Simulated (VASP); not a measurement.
## C: single point with PBE+D3(BJ)

System: C, a slab with vacuum.

```
CELL_PARAMETERS angstrom
4.91219 0.00000 0.00000
-2.45610 4.25412 0.00000
0.00000 0.00000 31.56492
ATOMIC_POSITIONS crystal
C 0.29169 0.08338 0.31681
C 0.29169 0.58338 0.31681
C 0.79169 0.08338 0.31681
C 0.79169 0.58338 0.31681
C 0.45831 0.41662 0.31681
C 0.45831 0.91662 0.31681
C 0.95831 0.41662 0.31681
C 0.95831 0.91662 0.31681
C 0.04169 0.08338 0.43186
C 0.04169 0.58338 0.43186
C 0.54169 0.08338 0.43186
C 0.54169 0.58338 0.43186
C 0.20831 0.41662 0.43186
C 0.20831 0.91662 0.43186
C 0.70831 0.41662 0.43186
C 0.70831 0.91662 0.43186
C 0.29171 0.08342 0.53937
C 0.29169 0.58340 0.53939
C 0.79169 0.08339 0.53940
C 0.79171 0.58340 0.53939
C 0.45829 0.41658 0.53937
C 0.45831 0.91660 0.53939
C 0.95831 0.41661 0.53940
C 0.95829 0.91660 0.53939
C 0.04228 0.08287 0.64711
C 0.04247 0.58493 0.64706
C 0.54059 0.08287 0.64711
C 0.54176 0.58351 0.64722
C 0.20941 0.41713 0.64711
C 0.20824 0.91649 0.64722
C 0.70772 0.41713 0.64711
C 0.70753 0.91507 0.64706
```

```json
{"Program": "VASP 6.6.1", "Task": "single point", "Functional": "PBE", "Dispersion": "D3(BJ)", "Potentials or basis": "VASP PAW PBE potentials, release 64 (C)", "Cutoff": "520 eV", "k mesh": "6 × 6 × 1", "Occupations": "gaussian, width 0.1 eV", "Spin": "no spin polarisation", "Dipole correction": "yes", "Further INCAR settings": "LREAL = Auto; ALGO = Normal; EDIFF = 1e-06; NBANDS = 86; NELMDL = -8"}
```

The largest force is 0.561 eV/Å. The dispersion energy per atom is -0.133 eV.

Forces on the atoms (eV/Å):
```
C    0.000 -0.026  0.023
C    0.000 -0.026  0.023
C    0.000 -0.026  0.023
C    0.000 -0.026  0.023
C    0.000  0.026  0.023
C    0.000  0.026  0.023
C    0.000  0.026  0.023
C    0.000  0.026  0.023
C    0.000 -0.025 -0.029
C    0.000 -0.025 -0.029
C    0.000 -0.025 -0.029
C    0.000 -0.025 -0.029
C    0.000  0.025 -0.029
C    0.000  0.025 -0.029
C    0.000  0.025 -0.029
C    0.000  0.025 -0.029
C    0.000 -0.044  0.007
C    0.003 -0.037 -0.001
C    0.000 -0.031  0.000
C   -0.003 -0.037 -0.001
C    0.000  0.044  0.007
C   -0.003  0.037 -0.001
C    0.000  0.031  0.000
C    0.003  0.037 -0.001
C   -0.362  0.142  0.012
C    0.000 -0.560  0.039
C    0.362  0.142  0.012
C    0.000 -0.122 -0.047
C   -0.362 -0.142  0.012
C    0.000  0.122 -0.047
C    0.362 -0.142  0.012
C    0.000  0.560  0.039
```

It took 69 min on 1 thread of AMD EPYC 9755 128-Core Processor (shared host), peak memory 0.98 GiB.
